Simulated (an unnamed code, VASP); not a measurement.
Ge3Se in VASP and in the unnamed code

```
Ge Se
1.0
    -1.98969    1.98969    5.23255
     1.98969   -1.98969    5.23255
     1.98969    1.98969   -5.23255
Ge Se
3 1
Direct
  0.50000 0.50000 0.00000
  0.25000 0.75000 0.50000
  0.75000 0.25000 0.50000
  0.00000 0.00000 0.00000
```

Alike in both runs: functional PBE; k mesh 16 × 16 × 16; occupations gaussian, width 0.1 eV; no spin polarisation.

The unnamed code relaxed the structure, and its values are those at the end. VASP's run is a single point on that final structure, the one shown.

|  | VASP | unnamed code |
| --- | --- | --- |
| version | VASP 6.6.1 | unnamed code |
| potentials or method | VASP PAW PBE potentials, release 64 (Ge_d, Se) | scalar-relativistic, plane waves, PAW |
| plane-wave cutoff (eV) | 520 | 420 |
| valence electrons in the cell | 48 | 58 |

|  | VASP | unnamed code | unnamed code less VASP |
| --- | --- | --- | --- |
| gap on the k mesh at the Fermi level (eV) | none | none | - |
| pressure (GPa) | 0.0 | 0.0 | -0.05 |

A gap of «none» marks a metal or a gap that the smearing closes. With one functional, cell and mesh, what is left measures potentials, basis and numerics. VASP's potentials hold 48 valence electrons a cell and the unnamed code's 58, so a difference there can come from the potentials and not from the codes.

Time and hardware:

- unnamed code: 14 min of wall time on 1 thread of an Intel Xeon Platinum 8259CL (Skylake/Cascade Lake), started by `dft run input.yaml --threads 1 --pin off --max-ram 2560MiB --backend cpu --events-out ev --progress --plain --runs-dir out`.

Each time is that of a single run on a shared host, so it is rough. The unnamed code's time covers its whole relaxation, of 12 steps. The unnamed code was a development build. These times show the scale of the cost.
